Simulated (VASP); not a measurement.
**Rh: relaxation of cell and atoms with PBE**

Crystal: Rh.

```xyz
1
Lattice="0.0000 1.9030 1.9030 1.9030 0.0000 1.9030 1.9030 1.9030 0.0000" Properties=species:S:1:pos:R:3 pbc="T T T"
Rh    0.0000    0.0000    0.0000
```

```yaml
Program: VASP 6.6.1
Task: relaxation of cell and atoms
Functional: PBE
Potentials_or_basis: VASP PAW PBE potentials, release 64 (Rh_pv)
Cutoff: 600 eV
k_mesh: 18 × 18 × 18
Occupations: gaussian, width 0.1 eV
Spin: no spin polarisation
Dipole_correction: no
Further_INCAR_settings: ALGO = Fast; EDIFF = 1e-07; IBRION = 2; EDIFFG = -0.002; NSW = 100; ISIF = 3
```

```yaml
Relaxed_volume: 14.04 Å³/atom
Relaxed_cell: a = 2.708 Å, b = 2.708 Å, c = 2.708 Å, α = 60.00°, β = 60.00°, γ = 60.00°
Space_group_after_relaxing_to_0.1_Å: Fm-3m (No. 225)
Energy_gained_by_relaxing: 3.9 meV/atom
Ionic_steps: 4
Pressure_after_relaxing: 0.0 GPa
Band_gap_on_the_k_mesh: zero (an odd number of electrons rules out a gap without spin polarisation)
```

Step by step:
```tsv
step	energy change (eV)	largest force (eV/Å)	pressure (GPa)	volume (Å³)
1	0.0000	0.0000	5.01	13.78
2	0.0163	0.0000	-10.01	14.66
3	-0.0039	0.0000	-0.07	14.04
4	-0.0039	0.0000	0.01	14.04
```

Final structure:
```
Rh
1.0
     0.00000    1.91468    1.91468
     1.91468    0.00000    1.91468
     1.91468    1.91468    0.00000
Rh
1
Cartesian
  0.0000 0.0000 0.0000
```

Levels at points of the mesh, in eV from the Fermi level:
| k point | band 4 | band 5 | band 6 | band 7 | band 8 | band 9 | band 10 | band 11 |
| --- | --- | --- | --- | --- | --- | --- | --- | --- |
| (0.00, 0.00, 0.00) | -7.81 | -2.99 | -2.99 | -2.99 | -0.97 | -0.97 | 16.01 | 21.35 |
| (0.50, 0.00, 0.00) | -5.95 | -3.06 | -3.06 | 0.54 | 0.54 | 0.75 | 8.43 | 15.50 |
| (0.50, 0.50, 0.00) | -6.12 | -5.76 | 0.51 | 0.94 | 0.94 | 3.24 | 12.01 | 13.20 |

It took 42 s on 1 thread of Intel(R) Xeon(R) 6975P-C (Granite Rapids), on a shared host, peak memory 0.17 GiB.
